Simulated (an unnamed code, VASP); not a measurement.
## Al3H2: VASP beside the unnamed code

```
Al H
1.0
     2.88671    0.00000    0.00000
     0.00000    5.65510    0.00000
    -0.36854    0.00000    3.97321
Al H
3 2
Direct
  0.50000 0.26045 0.50000
  0.50000 0.73955 0.50000
  0.00000 0.00000 0.00000
  0.53043 0.50000 0.78099
  0.46957 0.50000 0.21901
```

Alike in both runs: task relaxation of cell and atoms; functional PBE; k mesh 10 × 6 × 8; occupations gaussian, width 0.1 eV; no spin polarisation.

|  | VASP | unnamed code |
| --- | --- | --- |
| version | VASP 6.6.1 | unnamed code |
| potentials or method | VASP PAW PBE potentials, release 64 (Al, H) | scalar-relativistic, plane waves, PAW |
| plane-wave cutoff (eV) | 600 | 420 |
| valence electrons in the cell | 11 | 11 |

The unnamed code gave:

```
gap on the k mesh at the Fermi level, each at its own relaxed structure (eV)  : none
relaxed volume (Å³/atom)                                                      : 12.97
relaxed length of the cell vector where the two differ most in proportion (Å) : 2.814
```

Q: Estimate VASP's values.

A: gap on the k mesh at the Fermi level, each at its own relaxed structure (eV): none; relaxed volume (Å³/atom): 12.96; relaxed length of the cell vector where the two differ most in proportion (Å): 2.813.

A gap of «none» marks a metal or a gap that the smearing closes.

Run times:

|  | VASP | unnamed code |
| --- | --- | --- |
| wall time | not given | 61 s |
| run on | 1 core | 1 thread |
| processor | Intel Xeon Platinum 8375C (Ice Lake) | AMD EPYC 7R43 (Zen 3) |
| launch command | `mpirun -np 1 vasp_std > vasp.out` | `dft run input.yaml --threads 1 --pin off --max-ram 2560MiB --backend cpu --events-out ev --progress --plain --runs-dir out` |

Each run was timed once on a host shared with other jobs, which can slow it. The unnamed code's time covers its whole relaxation, of 12 steps. The unnamed code was a development build. These times show the scale of the cost.
